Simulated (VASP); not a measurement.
Set up this calculation in VASP 6.6.1, as the native input.

```yaml
Task: single point
Functional: PBE
Potentials_or_basis: VASP PAW PBE potentials, release 64 (I, Na_pv)
Cutoff: 340 eV
k_mesh: 6 × 6 × 6
Occupations: gaussian, width 0.03 eV
Spin: non-collinear spin, zero start, spin-orbit coupling
Starting_moments: "[[0.0, 0.0, 0.0], [0.0, 0.0, 0.0]] μB"
Tolerance_level: screening
Purpose: energy
Further_INCAR_settings: ALGO = Normal; EDIFF = 1e-06; NBANDS = 34
```

The structure of NaI lies in POSCAR:

```
NaI
1.0
    0.0000000000      3.2364000000      3.2849460000
    3.2364000000      0.0000000000      3.2849460000
    3.2364000000      3.2364000000      0.0000000000
I Na
1 1
Direct
    0.5000000000      0.5000000000      0.5000000000
    0.0061797100      0.0061797100     -0.0061797100
```

This cell differs from its parent crystal: last atom moved by 0.04 Å along z, cell strained by +1.5% along z.

The input as run:

INCAR

```
SYSTEM = NaI
GGA = PE
LSORBIT = .True.
MAGMOM = 0 0 0 0 0 0
LORBIT = 11
ISMEAR = 0
SIGMA = 0.03
LWAVE = .False.
LCHARG = .False.
ISIF = 2
PREC = Accurate
LASPH = .True.
LREAL = .False.
ALGO = Normal
EDIFF = 1E-6
NELM = 200
GGA_COMPAT = .False.
ENCUT = 340
EFERMI = MIDGAP
NBANDS = 34
```

KPOINTS

```
Automatic mesh
0
Gamma
  6 6 6
  0 0 0
```

Potentials or basis: VASP PAW PBE potentials, release 64 (I, Na_pv).

Run with:

```console
$ cat potpaw_PBE.64/I/POTCAR potpaw_PBE.64/Na_pv/POTCAR > POTCAR
$ mpirun -np 1 vasp_ncl > vasp.out
```

It gave:

| Item | Value |
| --- | --- |
| Pressure | 0.2 GPa |
| Largest force | 0.027 eV/Å |
| Net moment | 0.00 μB per cell |
| Valence electrons inside the program's atomic spheres | I 4.35; Na 6.01 |

Caveat: the cell differs from its parent crystal (last atom moved by 0.04 Å along z, cell strained by +1.5% along z).

It took 56 s on 1 thread of AMD EPYC 9R45 96-Core Processor (Zen 5), with other jobs on the host, peak memory 0.25 GiB.
